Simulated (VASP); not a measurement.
A run of VASP 6.6.1 is set up as follows.

Contents of INCAR:

```
PREC = Accurate ; ENCUT = 520
EDIFF = 1E-6 ; ISMEAR = -1
SIGMA = 0.1 ; LREAL = False
LASPH = True ; NELM = 200
ALGO = Normal ; ISIF = 2
LWAVE = False ; LCHARG = False
MAGMOM = 2.121 0 2.121 ; LORBIT = 11
LSORBIT = True ; GGA_COMPAT = False
LORBMOM = True ; LMAXMIX = 4
GGA = PE ; NBANDS = 19
NELMDL = -8
```

The input KPOINTS:

```
Automatic mesh
0
Gamma
  4 4 1
```

POSCAR

```
Fe
1.0
    2.5500000000      0.0000000000      0.0000000000
    0.0000000000      2.5500000000      0.0000000000
    0.0000000000      0.0000000000     12.0000000000
Fe
1
Direct
    0.0000000000      0.0000000000      0.5000000000
```

Potentials or basis: VASP PAW PBE potentials, release 64 (Fe).

Launch:

```console
$ cat potpaw_PBE.64/Fe/POTCAR > POTCAR
$ mpirun -np 1 vasp_ncl > vasp.out
```

(1) What does it give for the net moment?

## Answers

(1) 3.13 μB per cell.

Caveat: the k points lie up to 0.62 Å⁻¹ apart; there is no dipole correction, which matters where the two faces differ.

The PBE single point with spin-orbit coupling behind this took 2.3 min of wall time on one MPI rank of Intel Xeon 8481C. The host was shared with other jobs.
